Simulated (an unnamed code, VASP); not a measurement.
## One calculation of Te2Mo, two programs

The input INCAR:

```
SYSTEM = Te2Mo
  PREC = Accurate
  ENCUT = 520
  EDIFF = 1E-6
  ISMEAR = 0
  SIGMA = 0.05
  LREAL = .FALSE.
  LASPH = .TRUE.
  NELM = 100
  ALGO = Normal
  ISIF = 2
  LWAVE = .FALSE.
  LCHARG = .TRUE.
  LELF = .TRUE.
  LVHAR = .TRUE.
  NBANDS = 20
```

File KPOINTS:

```
Automatic mesh
0
G
  12 12 2
  0 0 0
```

Contents of POSCAR:

```
Te2Mo
1.0
    3.4665480215      0.0000000000      0.0000000000
   -1.7332740108      3.0021186501      0.0000000000
    0.0000000000      0.0000000000     17.5198113284
Te Mo
2 1
Direct
    0.3333333333      0.6666666667      0.8975342416
    0.3333333333      0.6666666667      0.1024657584
    0.0000000000      0.0000000000     -0.0011415648
```

Input for the unnamed code:

```yaml
crystal:
  lattice:
    - [3.4665480215, 0.0, 0.0]
    - [-1.7332740108, 3.0021186501, 0.0]
    - [0.0, 0.0, 17.5198113284]
  atoms:
    - { symbol: Te, position: [0.3333333333, 0.6666666667, 0.8975342416] }
    - { symbol: Te, position: [0.3333333333, 0.6666666667, 0.1024657584] }
    - { symbol: Mo, position: [0.0, 0.0, -0.0011415648] }
basis:
  ecutwfc: 420
kpoints:
  mp_grid: { grid: [12, 12, 2] }
hamiltonian:
  xc: lda
scf:
  occupations: { method: gaussian, width: 0.05 }
output:
  forces: true
  stress: true
  eigenvalues: true
```

Alike in both runs: task single point; functional LDA; k mesh 12 × 12 × 2; occupations gaussian, width 0.05 eV; no spin polarisation.

```csv
,VASP,unnamed code
version,VASP 6.6.1,unnamed code
potentials or method,"VASP PAW LDA potentials, release 64 (Te, Mo_sv)","scalar-relativistic, plane waves, PAW"
plane-wave cutoff (eV),520,420
valence electrons in the cell,26,46
```

```csv
,VASP,unnamed code,unnamed code less VASP
gap on the k mesh at the Fermi level (eV),1.24,1.24,-0.001
least direct gap on the mesh (eV),1.24,1.24,-0.001
rms of the force components (eV/Å),0.192,0.188,-0.0042
```

LDA's correlation is that of Perdew and Zunger in VASP and of Perdew and Wang (1992) in the unnamed code. Atom by atom the forces differ by 0.027 eV/Å (rms over components). VASP's potentials hold 26 valence electrons a cell and the unnamed code's 46, so a difference there can come from the potentials and not from the codes.

Spin-orbit coupling is off throughout.

Run times:

- unnamed code: 33 s of wall time on 1 thread of an AMD EPYC (Zen 3), started by `dft run input.yaml --threads 1 --pin off --max-ram 2560MiB --backend cpu --events-out ev --progress --plain --runs-dir out`.

Each run was timed once on a host shared with other jobs, which can slow it. A time includes anything else that the run computed. The unnamed code was a development build.
